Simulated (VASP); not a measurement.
Wanted: the native input for a VASP 6.6.1 run.

```yaml
Task: relaxation of cell and atoms
Functional: LDA
Potentials_or_basis: VASP PAW LDA potentials, release 64 (Ru_pv, Si)
Cutoff: 640 eV
k_mesh: 6 × 6 × 6
Occupations: gaussian, width 0.03 eV
Spin: no spin polarisation
Tolerance_level: screening
Purpose: cell
Passes: 3
Further_INCAR_settings: ALGO = Normal; EDIFF = 1e-07
```

Crystal: SiRu.

```
CELL_PARAMETERS angstrom
4.62877 0.00000 0.00000
0.00000 4.62877 0.00000
0.00000 0.00000 4.62877
ATOMIC_POSITIONS crystal
Ru 0.12941 0.12941 0.12941
Ru 0.37059 0.87059 0.62941
Ru 0.62941 0.37059 0.87059
Ru 0.87059 0.62941 0.37059
Si 0.83758 0.83758 0.83758
Si 0.66242 0.16242 0.33758
Si 0.33758 0.66242 0.16242
Si 0.16242 0.33758 0.66242
```

These files were run (other wordings do the same):

POSCAR

```
SiRu
1.0
    4.6287732582      0.0000000000      0.0000000000
    0.0000000000      4.6287732582      0.0000000000
    0.0000000000      0.0000000000      4.6287732582
Ru Si
4 4
Direct
    0.1294055100      0.1294055100      0.1294055100
    0.3705944900      0.8705944900      0.6294055100
    0.6294055100      0.3705944900      0.8705944900
    0.8705944900      0.6294055100      0.3705944900
    0.8375777300      0.8375777300      0.8375777300
    0.6624222700      0.1624222700      0.3375777300
    0.3375777300      0.6624222700      0.1624222700
    0.1624222700      0.3375777300      0.6624222700
```

INCAR.step1

```
GGA = CA ; ISMEAR = 0
SIGMA = 0.03 ; LWAVE = F
LCHARG = F ; NSW = 80
PREC = Accurate ; LASPH = T
LREAL = F ; ALGO = Normal
EDIFF = 1E-7 ; NELM = 120
GGA_COMPAT = F ; IBRION = 2
ISIF = 3 ; EDIFFG = -0.002
NELMIN = 4 ; ENCUT = 640
EFERMI = MIDGAP ; KPAR = 2
POTIM = 0.5
```

INCAR.step4

```
GGA = CA ; ISMEAR = 0
SIGMA = 0.03 ; LWAVE = F
LCHARG = F ; PREC = Accurate
LASPH = T ; LREAL = F
ALGO = Normal ; EDIFF = 1E-7
NELM = 120 ; GGA_COMPAT = F
ISIF = 2 ; ENCUT = 640
EFERMI = MIDGAP ; KPAR = 2
```

KPOINTS

```
Automatic mesh
0
Gamma
  6 6 6
  0 0 0
```

Potentials or basis: VASP PAW LDA potentials, release 64 (Ru_pv, Si).

Run with:

```console
$ cat potpaw_LDA.64/Ru_pv/POTCAR potpaw_LDA.64/Si/POTCAR > POTCAR
$ cp INCAR.step1 INCAR
$ cp POSCAR.step1 POSCAR
$ mpirun -np 2 vasp_std > vasp.out
$ cp CONTCAR POSCAR
$ mpirun -np 2 vasp_std > vasp.out
$ cp CONTCAR POSCAR
$ mpirun -np 2 vasp_std > vasp.out
$ cp CONTCAR POSCAR
$ cp INCAR.step4 INCAR
$ mpirun -np 2 vasp_std > vasp.out
```

Results of the run:

* Relaxed volume: 12.71 Å³/atom
* Relaxed cell: a = 4.667 Å, b = 4.667 Å, c = 4.667 Å, α = 90.00°, β = 90.00°, γ = 90.00°
* Space group after relaxing (to 0.1 Å): P2_13 (No. 198)
* Energy gained by relaxing: 9.0 meV/atom
* Ionic steps: 12
* Pressure after relaxing: 0.0 GPa
* Band gap on the k mesh: 0.25 eV (least direct gap 0.32 eV)

It took 9.8 min on 2 MPI ranks on Intel(R) Xeon(R) Platinum 8259CL CPU @ 2.50GHz (Skylake/Cascade Lake) (shared host), peak memory 0.26 GiB a rank.
